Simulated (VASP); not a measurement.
Zn2SnN: single point with PBE

The system is Zn2SnN.

```xyz
4
Lattice="5.0502 0.0000 0.0000 0.0000 5.0502 0.0000 0.0000 0.0000 3.0630" Properties=species:S:1:pos:R:3 pbc="T T T"
Zn    0.0000    2.5251    1.5315
Zn    2.5251    0.0000    1.5315
Sn    0.0000    0.0000    1.5315
N     2.5251    2.5251    1.5315
```

The cell was generated, and may not be a known phase.

```
Program                : VASP 6.6.1
Task                   : single point
Functional             : PBE
Potentials or basis    : VASP PAW PBE potentials, release 64 (Zn, Sn_d, N)
Cutoff                 : 600 eV
k mesh                 : 4 × 4 × 6
Occupations            : gaussian, width 0.2 eV
Spin                   : no spin polarisation
Dipole correction      : no
Further INCAR settings : ALGO = Normal; EDIFF = 1e-06; NBANDS = 30
```

```
Pressure               : 0.3 GPa
Band gap on the k mesh : zero (an odd number of electrons rules out a gap without spin polarisation)
```

Stress tensor (GPa, compression positive):
```
 0.44  0.00  0.00
 0.00  0.44  0.00
 0.00  0.00 -0.10
```

Levels at points of the mesh, in eV from the Fermi level:
```
           k point  band 19  band 20  band 21  band 22  band 23  band 24
(0.00, 0.00, 0.00)    -3.40    -2.16    -0.50    -0.50     0.63     0.64
(0.50, 0.00, 0.00)    -2.54    -2.14    -2.05     0.69     1.50     4.35
(0.50, 0.50, 0.00)    -5.52     0.49     0.49     0.74     2.75     5.53
(0.00, 0.00, 0.50)    -1.99    -1.99    -1.20     0.93     0.93     1.17
(0.50, 0.00, 0.50)    -1.97    -1.80    -1.37    -0.86     0.15     1.49
(0.50, 0.50, 0.50)    -3.21    -1.99    -1.51     0.57     0.57     1.41
```

Run time: 40 s on 1 thread of Intel(R) Xeon(R) Processor (Emerald Rapids), with other jobs on the host, peak memory 0.23 GiB.

Caveat: spin-orbit coupling is left out, which moves the levels of the heavy elements.
